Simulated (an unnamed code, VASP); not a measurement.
## Two plane-wave programs on Li2W

```
CELL_PARAMETERS angstrom
3.35086 0.00000 0.00000
0.00000 3.35086 0.00000
0.00000 0.00000 8.50026
ATOMIC_POSITIONS crystal
Li 0.00000 0.00000 0.00000
Li 0.50000 0.50000 0.00000
Li 0.00000 0.50000 0.24712
Li 0.50000 0.00000 0.75288
W 0.00000 0.50000 0.56784
W 0.50000 0.00000 0.43216
```

Alike in both runs: functional PBE; k mesh 12 × 12 × 6; occupations gaussian, width 0.1 eV; no spin polarisation.

The unnamed code relaxed the structure, and its values are those at the end. VASP's run is a single point on that final structure, the one shown.

```csv
,VASP,unnamed code
version,VASP 6.6.1,unnamed code
potentials or method,"VASP PAW PBE potentials, release 64 (Li_sv, W_sv)","scalar-relativistic, plane waves, PAW"
plane-wave cutoff (eV),1000,420
valence electrons in the cell,40,40
```

```tsv
	VASP	unnamed code	unnamed code less VASP
gap on the k mesh at the Fermi level (eV)	none	none	-
pressure (GPa)	0.1	0.0	-0.12
rms of the force components (eV/Å)	0.012	0.000	-0.0111
```

A gap of «none» marks a metal or a gap that the smearing closes. With one functional, cell and mesh, what is left measures potentials, basis and numerics.

Neither program's run includes spin-orbit coupling.

Cost of the runs:

- unnamed code: 84 s of wall time on 1 thread of an Arm Neoverse V2, started by `dft run input.yaml --threads 1 --pin off --max-ram 2560MiB --backend cpu --events-out ev --progress --plain --runs-dir out`.

Each run was timed once on a host shared with other jobs, which can slow it. The unnamed code's time covers its whole relaxation, of 6 steps. The unnamed code was a development build.
